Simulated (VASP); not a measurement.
# NaH12ClO6: single point with PBEsol

NaH12ClO6:

```
O H Na Cl
1.0
     6.62822    0.00000    0.00000
     0.00000    6.62822    0.00000
     0.00000    0.00000    6.62822
O H Na Cl
6 12 1 1
Direct
  0.10636 0.58357 0.71452
  0.39170 0.93573 0.80504
  0.26712 0.78232 0.19981
  0.58907 0.47827 0.01282
  0.77778 0.23128 0.36444
  0.22617 0.25645 0.50317
  0.08372 0.56036 0.84655
  0.05118 0.71331 0.76693
  0.26452 0.86449 0.78410
  0.51607 0.88496 0.87497
  0.20269 0.67843 0.30714
  0.15869 0.79582 0.08661
  0.71411 0.56787 0.00247
  0.50323 0.52091 0.90021
  0.74300 0.15850 0.24504
  0.82690 0.09739 0.45647
  0.22428 0.38277 0.58764
  0.12358 0.27324 0.41381
  0.53019 0.46344 0.33617
  0.94597 0.94409 0.97355
```

* Program: VASP 6.6.1
* Task: single point
* Functional: PBEsol
* Potentials or basis: VASP PAW PBE potentials, release 64 (O, H, Na_pv, Cl)
* Cutoff: 520 eV
* k mesh: 1 × 1 × 1
* Occupations: fermi-dirac, width 0.05 eV
* Spin: no spin polarisation

```json
{"Pressure": "-0.4 GPa", "Largest force": "6.477 eV/Å"}
```

Forces in eV/Å, atoms in the order of the input:
```
O    0.331  1.622 -3.445
O    1.734  1.086 -0.424
O   -1.260 -2.966  1.906
O    1.650  1.002 -0.455
O    1.635 -3.070  3.306
O    3.842  0.836  2.808
H   -0.097 -3.602  5.382
H   -0.591  2.196 -1.734
H    0.999 -0.458  0.670
H   -1.970 -0.278 -0.466
H    0.935  2.400 -2.303
H    0.680  0.310  1.380
H   -1.386 -0.777 -0.105
H    0.046  0.019  0.303
H   -0.125 -0.630 -1.578
H   -1.243  3.655 -1.932
H   -0.549 -1.041 -0.357
H   -3.353  0.395 -2.728
Na  -0.459 -0.155  0.269
Cl  -0.819 -0.543 -0.498
```

Stress tensor (GPa, compression positive):
```
-0.67 -0.65  0.45
-0.65 -2.71  0.50
 0.45  0.50  2.12
```

Levels at points of the mesh, in eV from the Fermi level:
```tsv
k point	band 27	band 28	band 29	band 30	band 31	band 32	band 33	band 34	band 35	band 36
(0.00, 0.00, 0.00)	-2.11	-2.03	-1.86	-1.50	-1.19	1.91	4.31	4.84	5.07	5.63
```

Wall time 35 s on 1 thread of Intel Xeon 8481C, on a shared host, peak memory 0.33 GiB.

Caveat: the k points lie up to 0.95 Å⁻¹ apart, too coarse for converged energies, forces and pressures; the PAW data sets were made with another functional, which shifts forces and pressure a little.
